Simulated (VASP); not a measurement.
HfB, 2 atoms in the cell. The structure is cubic, space group Fm-3m (No. 225). The conventional cell has a = 4.620 Å, b = 4.620 Å, c = 4.620 Å, α = 90.00°, β = 90.00°, γ = 90.00°. Hf (site symmetry m-3m) has 6 B at 2.31 Å within 3.1 Å. Within 3.1 Å of B (site symmetry m-3m) lie 6 Hf at 2.31 Å. 

* Program: VASP 6.6.1
* Task: relaxation of cell and atoms
* Functional: PBEsol
* Potentials or basis: VASP PAW PBE potentials, release 64 (Hf_pv, B)
* Cutoff: 500 eV
* k mesh: 8 × 8 × 8
* Occupations: gaussian, width 0.1 eV
* Spin: no spin polarisation
* Dipole correction: no
* Further INCAR settings: ALGO = Normal; EDIFF = 1e-07; IBRION = 2; EDIFFG = -0.05; NSW = 100; ISIF = 3

Potentials or basis: VASP PAW PBE potentials, release 64 (Hf_pv, B).

The run is started by

```console
$ cat potpaw_PBE.64/Hf_pv/POTCAR potpaw_PBE.64/B/POTCAR > POTCAR
$ mpirun -np 1 vasp_std > vasp.out
```

Hardware: 1 thread of Intel Xeon 8481C, with other jobs on the host.

Question: How long does it take, and how much memory?

Answer: Run time: 26 s on 1 thread of Intel Xeon 8481C, with other jobs on the host, peak memory 0.15 GiB. Counts: scf iterations 41, k points 29, ion steps 4.
